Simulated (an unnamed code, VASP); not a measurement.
# InSe in VASP and in the unnamed code

File INCAR:

```
SYSTEM = InSe
PREC = Accurate ; ENCUT = 520
EDIFF = 1E-6 ; ISMEAR = 1
SIGMA = 0.1 ; LREAL = .FALSE.
LASPH = .TRUE. ; NELM = 150
ALGO = Normal ; ISIF = 2
LWAVE = .FALSE. ; LCHARG = .TRUE.
ISPIN = 2 ; MAGMOM = 0.5 -0.25 0 0
LORBIT = 11 ; GGA = PE
LELF = .TRUE. ; LVHAR = .TRUE.
NBANDS = 31
```

The input KPOINTS:

```
regular mesh
0
G
  8 8 8
  0 0 0
```

Contents of POSCAR:

```
InSe
1.0
    2.0000000000      1.1547005384      8.4400000000
   -2.0000000000      1.1547005384      8.4400000000
    0.0000000000     -2.3094010768      8.4400000000
In Se
2 2
Direct
    0.8886000000      0.8886000000      0.8886000000
    0.0000000000      0.0000000000      0.0000000000
    0.1719000000      0.1719000000      0.1719000000
    0.3835000000      0.3835000000      0.3835000000
```

File input.yaml:

```yaml
crystal:
  lattice:
    - [2.0, 1.1547005384, 8.44]
    - [-2.0, 1.1547005384, 8.44]
    - [0.0, -2.3094010768, 8.44]
  atoms:
    - { symbol: In, position: [0.8886, 0.8886, 0.8886], spin: 0.5 }
    - { symbol: In, position: [0.0, 0.0, 0.0], spin: -0.25 }
    - { symbol: Se, position: [0.1719, 0.1719, 0.1719] }
    - { symbol: Se, position: [0.3835, 0.3835, 0.3835] }
kpoints:
  mp_grid: { grid: [8, 8, 8] }
scf:
  occupations: { method: cold, width: 0.1 }
  lower_state_search: "off"
  algorithm: density_mixing
hamiltonian:
  xc: pbe
  pseudopotentials: { kind: all_electron, datasets: crystal }
magnetization:
  spin_polarized: true
output:
  forces: true
  stress: true
  eigenvalues: true
  dos: { projected: false, de: 0.1, e_range: [-10, 6] }
```

Alike in both runs: functional PBE; k mesh 8 × 8 × 8; collinear spin.

|  | VASP | unnamed code |
| --- | --- | --- |
| version | VASP 6.6.1 | unnamed code |
| potentials or method | VASP PAW PBE potentials, release 64 (In_d, Se), cutoff 520 eV | all-electron PAW datasets made for the crystal |
| occupations | methfessel-paxton of order 1, width 0.1 eV | cold, width 0.1 eV |
| task | single point | density of states |

```tsv
	VASP	unnamed code	unnamed code less VASP
gap on the k mesh at the Fermi level (eV)	0.43	0.45	+0.017
least direct gap on the mesh (eV)	0.43	0.45	+0.017
pressure (GPa)	2.8	2.8	-0.04
traceless stress, the component that is largest in VASP (GPa)	-0.80	-0.80	+0.003
rms of the force components (eV/Å)	0.187	0.178	-0.0086
net moment per atom (μB)	0.00	0.00	0.000
```

Atom by atom the forces differ by 0.009 eV/Å (rms over components). The unnamed code ran all-electron here, and VASP with PAW potentials.

Noted on the unnamed code's run: the program warned that the printed levels may be off, so bands, gaps and densities of states are rough.

Run times:

|  | VASP | unnamed code |
| --- | --- | --- |
| wall time | not given | 131 s |
| run on | 1 core | 2 threads |
| processor | Intel Xeon Platinum 8488C (Sapphire Rapids) | Arm Neoverse V2 |
| launch command | `mpirun -np 1 vasp_std > vasp.out` | `dft run input.yaml --threads 2 --pin off --max-ram 6144MiB --backend cpu --events-out ev --progress --plain --runs-dir out` |

Each run was timed once on a host shared with other jobs, which can slow it. A time includes anything else that the run computed. The unnamed code was a development build. These times show the scale of the cost.
